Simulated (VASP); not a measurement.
Write the native input for VASP 6.6.1 that does the following.

```yaml
Task: relaxation of cell and atoms
Functional: PBE
Potentials_or_basis: VASP PAW PBE potentials, release 64 (Zn, Te, P, Pt)
Cutoff: 600 eV
k_mesh: 3 × 3 × 3
Occupations: gaussian, width 0.2 eV
Spin: no spin polarisation
Dipole_correction: no
Further_INCAR_settings: ALGO = Normal; EDIFF = 1e-06; IBRION = 2; EDIFFG = -0.08; NSW = 36; ISIF = 3
```

The structure of ZnTe3P2Pt lies in POSCAR:

```
ZnTe3P2Pt
1.0
    5.0868477700      0.0000000000      0.0000000000
    0.0000000000      5.0868477700      0.0000000000
    0.0000000000      0.0000000000      6.4258969300
Zn Te P Pt
1 3 2 1
Direct
    0.0000000000      0.0000000000      0.5000000000
    0.0000000000      0.5000000000      0.0000000000
    0.5000000000      0.0000000000      0.0000000000
    0.0000000000      0.0000000000      0.0000000000
    0.0000000000      0.5000000000      0.5000000000
    0.5000000000      0.0000000000      0.5000000000
    0.5000000000      0.5000000000      0.0000000000
```

The cell was generated, and may not be a known phase.

These files were run (other wordings do the same):

INCAR

```
SYSTEM = ZnTe3P2Pt
PREC = Accurate
ENCUT = 600
EDIFF = 1E-6
ISMEAR = 0
SIGMA = 0.2
LREAL = .FALSE.
LASPH = .TRUE.
NELM = 80
ALGO = Normal
ISIF = 3
LWAVE = .FALSE.
LCHARG = .FALSE.
GGA = PE
IBRION = 2
NSW = 36
EDIFFG = -0.08
```

KPOINTS

```
regular mesh
0
G
  3 3 3
  0 0 0
```

Potentials or basis: VASP PAW PBE potentials, release 64 (Zn, Te, P, Pt).

Run with:

```sh
$ cat potpaw_PBE.64/Zn/POTCAR potpaw_PBE.64/Te/POTCAR potpaw_PBE.64/P/POTCAR potpaw_PBE.64/Pt/POTCAR > POTCAR
$ mpirun -np 1 vasp_std > vasp.out
```

Results of the run:

* Relaxed volume: 24.98 Å³/atom
* Relaxed cell: a = 5.644 Å, b = 5.644 Å, c = 5.488 Å, α = 90.00°, β = 90.00°, γ = 90.00°
* Space group after relaxing (to 0.1 Å): P4/mmm (No. 123)
* Energy gained by relaxing: 393.1 meV/atom
* Ionic steps: 12
* Pressure after relaxing: 0.1 GPa
* Band gap on the k mesh: zero (bands 25 and 26 overlap by 0.61 eV)

Caveat: the k points lie up to 0.38 Å⁻¹ apart in the final cell, too coarse for converged energies and pressures of a metal; spin-orbit coupling is left out, which moves the levels of the heavy elements.

Wall time 7.3 min on 1 thread of Intel(R) Xeon(R) Platinum 8259CL CPU @ 2.50GHz (Skylake/Cascade Lake), on a shared host, peak memory 0.34 GiB.
